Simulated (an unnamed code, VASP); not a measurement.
**NbSn2S3 in VASP and in the unnamed code**

File INCAR:

```
  ALGO = Normal
  EDIFF = 1E-7
  ENCUT = 520
  GGA = PE
  ISIF = 2
  ISMEAR = 0
  ISPIN = 2
  LASPH = True
  LCHARG = False
  LMAXMIX = 4
  LORBIT = 11
  LREAL = False
  LWAVE = False
  MAGMOM = 4.34 0.01 0.01 0.02 0.02 0.02
  NBANDS = 42
  NELM = 150
  PREC = Accurate
  SIGMA = 0.1
```

KPOINTS

```
k-points
0
Gamma
  3 3 4
```

Contents of POSCAR:

```
NbSn2S3
1.0
    6.1345885000      0.0000000000      0.0000000000
   -3.0672942500      5.3127094800      0.0000000000
    0.0000000000      0.0000000000      5.1717788400
Nb Sn S
1 2 3
Direct
    0.0000000000      0.0000000000      0.5000000000
    0.3333333300      0.6666666700      0.0000000000
    0.6666666700      0.3333333300      0.0000000000
    0.5000000000      0.0000000000      0.0000000000
    0.0000000000      0.5000000000      0.0000000000
    0.5000000000      0.5000000000      0.0000000000
```

Input for the unnamed code:

```yaml
crystal:
  lattice:
    - [6.1345885, 0.0, 0.0]
    - [-3.06729425, 5.31270948, 0.0]
    - [0.0, 0.0, 5.17177884]
  atoms:
    - { symbol: Nb, position: [0.0, 0.0, 0.5] }
    - { symbol: Sn, position: [0.33333333, 0.66666667, 0.0] }
    - { symbol: Sn, position: [0.66666667, 0.33333333, 0.0] }
    - { symbol: S, position: [0.5, 0.0, 0.0] }
    - { symbol: S, position: [0.0, 0.5, 0.0] }
    - { symbol: S, position: [0.5, 0.5, 0.0] }
basis:
  ecutwfc: 420
kpoints:
  mp_grid: { grid: [3, 3, 4] }
hamiltonian:
  xc: pbe
scf:
  occupations: { method: gaussian, width: 0.1 }
  lower_state_search: "off"
output:
  forces: true
  stress: true
  eigenvalues: true
  populations: true
magnetization:
  spin_polarized: true
```

Alike in both runs: task single point; functional PBE; k mesh 3 × 3 × 4; occupations gaussian, width 0.1 eV; collinear spin.

|  | VASP | unnamed code |
| --- | --- | --- |
| version | VASP 6.6.1 | unnamed code |
| potentials or method | VASP PAW PBE potentials, release 64 (Nb_sv, Sn_d, S) | scalar-relativistic, plane waves, PAW |
| plane-wave cutoff (eV) | 520 | 420 |
| valence electrons in the cell | 59 | 59 |

The unnamed code gave:

```
gap on the k mesh at the Fermi level (eV)                     : none
net moment per atom (μB)                                      : 0.85
size of the moment on the site where the two differ most (μB) : 3.95
```

Task: Which values does VASP return?

Result: gap on the k mesh at the Fermi level (eV): none; net moment per atom (μB): 0.85; size of the moment on the site where the two differ most (μB): 2.87.

Site moments also hang on the region over which each program counts them. A gap of «none» marks a metal or a gap that the smearing closes. The unnamed code's warnings: no starting moments.

The k mesh is coarse, so the values compare programs but aren't converged.

Cost of the runs:

|  | VASP | unnamed code |
| --- | --- | --- |
| wall time | not given | 30 s |
| run on | 1 core | 1 thread |
| processor | Intel Xeon 8259CL | AMD EPYC (Zen 3) |
| launch command | `mpirun -np 1 vasp_std > vasp.out` | `dft run input.yaml --threads 1 --pin off --max-ram 2560MiB --backend cpu --events-out ev --progress --plain --runs-dir out` |

Each run was timed once on a host shared with other jobs, which can slow it. A time includes anything else that the run computed. The unnamed code was a development build.
